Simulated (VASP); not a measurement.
# ZrC (Fm-3m) in VASP: electric field gradients with PBE

Aim: the electric field gradients of ZrC with PBE.

All numbers are computed with VASP 6.6.1; they aren't measurements. Logs are shortened: lines on timing, memory, paths and dates and some standing lists are left out, and cuts for length are marked.

**1. The cell of the first run**

It takes space group Fm-3m (No. 225, cubic). Conventional cell: a = 4.700 Å, b = 4.700 Å, c = 4.700 Å, α = 90.00°, β = 90.00°, γ = 90.00°. Zr (site symmetry m-3m) has 6 C at 2.35 Å within 3.1 Å. Within 3.1 Å of C (site symmetry m-3m) lie 6 Zr at 2.35 Å.

**2. Electric field gradients, PBE**

The input, INCAR:

```
  PREC = Accurate
  ENCUT = 520
  EDIFF = 1E-8
  ISMEAR = -1
  SIGMA = 0.05
  LREAL = False
  LASPH = True
  NELM = 120
  ALGO = Normal
  ISIF = 2
  LWAVE = False
  LCHARG = False
  GGA = PE
  LEFG = True
  ISYM = 0
  NBANDS = 15
  GGA_COMPAT = False
```

The input, KPOINTS:

```
Automatic mesh
0
Gamma
  15 15 15
  0.5 0.5 0.5
```

The input, POSCAR:

```
ZrC
1.0
    0.0000000000      2.3502100000      2.3502100000
    2.3502100000      0.0000000000      2.3502100000
    2.3502100000      2.3502100000      0.0000000000
Zr C
1 1
Direct
    0.5000000000      0.5000000000      0.5000000000
    0.0000000000      0.0000000000      0.0000000000
```

Potentials or basis: VASP PAW PBE potentials, release 64 (Zr_sv, C).

Started as:

```
$ cat potpaw_PBE.64/Zr_sv/POTCAR potpaw_PBE.64/C/POTCAR > POTCAR
$ mpirun -np 1 vasp_std > vasp.out
```

OUTCAR:

```text
PREC = Accurate
   ENCUT = 520
   EDIFF = 1E-8
   ISMEAR = -1
   LREAL = False
   LASPH = True
   NELM = 120
   ISIF = 2
   GGA = PE
   ISYM = 0

 ion  position               nearest neighbor table
   1  0.500  0.500  0.500-   2 2.35   2 2.35   2 2.35   2 2.35   2 2.35   2 2.35
   2  0.000  0.000  0.000-   1 2.35   1 2.35   1 2.35   1 2.35   1 2.35   1 2.35

IMPORTANT INFORMATION: All symmetrisations will be switched off!
NOSYMM: (Re-)initialisation of all symmetry stuff for point group C_1.

----------------------------------------------------------------------------------------

                                     Primitive cell

  volume of cell :      25.9627

  direct lattice vectors                    reciprocal lattice vectors
     0.000000000  2.350210000  2.350210000    -0.212746946  0.212746946  0.212746946
     2.350210000  0.000000000  2.350210000     0.212746946 -0.212746946  0.212746946
     2.350210000  2.350210000  0.000000000     0.212746946  0.212746946 -0.212746946

  length of vectors
     3.323698856  3.323698856  3.323698856     0.368488520  0.368488520  0.368488520

  position of ions in fractional coordinates (direct lattice)
     0.500000000  0.500000000  0.500000000
     0.000000000  0.000000000  0.000000000

  ion indices of the primitive-cell ions
   primitive index   ion index
                 1           1
                 2           2

----------------------------------------------------------------------------------------

 KPOINTS: Automatic mesh

Automatic generation of k-mesh.
 Grid dimensions read from file:
 generate k-points for:   15   15   15

 Generating k-lattice:

  Cartesian coordinates                     Fractional coordinates (reciprocal lattice)
    -0.014183130  0.014183130  0.014183130     0.066666667  0.000000000  0.000000000
     0.014183130 -0.014183130  0.014183130     0.000000000  0.066666667  0.000000000
     0.014183130  0.014183130 -0.014183130     0.000000000  0.000000000  0.066666667

  Length of vectors
     0.024565901  0.024565901  0.024565901

  Shift w.r.t. Gamma in fractional coordinates (k-lattice)
     0.500000000  0.500000000  0.500000000

 Subroutine IBZKPT returns following result:
 ===========================================

 Found   6752 irreducible k-points:

[... 96 lines left out ...]
 cond. band min:       9.6563641668   @ k =   0.0000   0.4667   0.4333
 fundamental gap:      0.0429632812
 Fermi energy:         9.6363867310

 k-point     1 :       0.0333    0.0333    0.0333
  band No.  band energies     occupation
      1     -38.4916      2.00000
      2     -16.2132      2.00000
      3     -16.2040      2.00000
      4     -16.2040      2.00000
      5      -1.6682      2.00000
      6      10.2057      0.00002
      7      10.3286      0.00000
      8      10.3286      0.00000
      9      10.8134      0.00000
     10      10.8134      0.00000
     11      10.9889      0.00000
     12      12.5900      0.00000
     13      12.5900      0.00000
     14      16.9782      0.00000
[... 401 lines left out ...]
      2     -16.3810      2.00000
      3     -16.2304      2.00000
      4     -16.2126      2.00000
      5      -1.2158      2.00000
      6       8.4814      2.00000
      7       8.8605      2.00000
      8       9.0565      1.99998
      9      11.1631      0.00000
     10      11.5237      0.00000
     11      11.8715      0.00000
     12      14.0049      0.00000
     13      14.6891      0.00000
     14      17.8670      0.00000
     15      21.3204      0.00000

 [... further k-points ...]

------------------------ aborting loop because EDIFF is reached ----------------------------------------

  FORCE on cell =-STRESS in cart. coord.  units (eV):
  Direction    XX          YY          ZZ          XY          YZ          ZX
  --------------------------------------------------------------------------------------
  -------------------------------------------------------------------------------------
  Total        0.2339457      0.2339457      0.2339458     -0.0000003     -0.0000003     -0.0000003
  in kB       14.4369583     14.4369569     14.4369602     -0.0000202     -0.0000208     -0.0000207
  external PRESSURE =      14.4369585 kB  Pullay stress =       0.0000000 kB

 VOLUME and BASIS-vectors are now :
 -----------------------------------------------------------------------------
  energy-cutoff  :      520.00
  volume of cell :       25.96
      direct lattice vectors                 reciprocal lattice vectors
     0.000000000  2.350210000  2.350210000    -0.212746946  0.212746946  0.212746946
     2.350210000  0.000000000  2.350210000     0.212746946 -0.212746946  0.212746946
     2.350210000  2.350210000  0.000000000     0.212746946  0.212746946 -0.212746946

 POSITION                                       TOTAL-FORCE (eV/Angst)
 -----------------------------------------------------------------------------------
      2.35021      2.35021      2.35021         0.000000     -0.000000      0.000000
      0.00000      0.00000      0.00000        -0.000000      0.000000     -0.000000
 -----------------------------------------------------------------------------------
    total drift:                                0.000000     -0.000000      0.000000

  FREE ENERGIE OF THE ION-ELECTRON SYSTEM (eV)
  ---------------------------------------------------
  free  energy   TOTEN  =       -19.4622748130 eV

  energy  without entropy=      -19.4599227083  energy(sigma->0) =      -19.46109876

 Electric field gradients (V/A^2)
---------------------------------------------------------------------
 ion       V_xx      V_yy      V_zz      V_xy      V_xz      V_yz
---------------------------------------------------------------------
   1       0.000     0.000    -0.000    -0.000    -0.000    -0.000
   2       0.000     0.000    -0.000    -0.000    -0.000    -0.000
---------------------------------------------------------------------

 Electric field gradients after diagonalization (V/A^2)
 (convention: |V_zz| > |V_xx| > |V_yy|)
----------------------------------------------------------------------
 ion       V_xx      V_yy      V_zz     asymmetry (V_yy - V_xx)/ V_zz
----------------------------------------------------------------------
   1       0.000     0.000    -0.000       0.177
   2       0.000     0.000    -0.000       0.002
----------------------------------------------------------------------

           NMR quadrupolar parameters

 Cq : quadrupolar parameter    Cq=e*Q*V_zz/h
 eta: asymmetry parameters     (V_yy - V_xx)/ V_zz
 Q  : nuclear electric quadrupole moment in mb (millibarn)
----------------------------------------------------------------------
 ion       Cq(MHz)       eta       Q (mb)
----------------------------------------------------------------------
   1      -0.000       0.177       1.000
   2      -0.000       0.002       1.000
----------------------------------------------------------------------
```

Run time: 85 min. Hardware: 1 thread of Oxide Virtual Turin-like, shared host; peak memory 2.4 GiB.

What came out:

```yaml
Free_energy: -19.4623 eV
Pressure: 1.4 GPa
Band_gap_on_the_k_mesh: zero (bands 8 and 9 overlap by 0.95 eV)
Largest_electric_field_gradient_by_atom: under 0.05 V/Å² on every atom
```

Levels at points of the mesh, in eV from the Fermi level:
| k point | band 4 | band 5 | band 6 | band 7 | band 8 | band 9 | band 10 | band 11 | band 12 | band 13 |
| --- | --- | --- | --- | --- | --- | --- | --- | --- | --- | --- |
| (0.50, 0.50, 0.50) | -25.92 | -8.26 | -5.32 | -2.96 | -2.96 | 4.48 | 4.48 | 5.31 | 6.51 | 10.11 |
| (0.50, 0.00, 0.00) | -25.92 | -8.26 | -5.32 | -2.96 | -2.96 | 4.48 | 4.48 | 5.31 | 6.51 | 10.11 |
| (0.00, 0.00, 0.50) | -25.92 | -8.26 | -5.32 | -2.96 | -2.96 | 4.48 | 4.48 | 5.31 | 6.51 | 10.11 |
| (0.00, 0.50, 0.00) | -25.92 | -8.26 | -5.32 | -2.96 | -2.96 | 4.48 | 4.48 | 5.31 | 6.51 | 10.11 |

The gap in the log of VASP goes by the Fermi energy; the results here count the filled bands.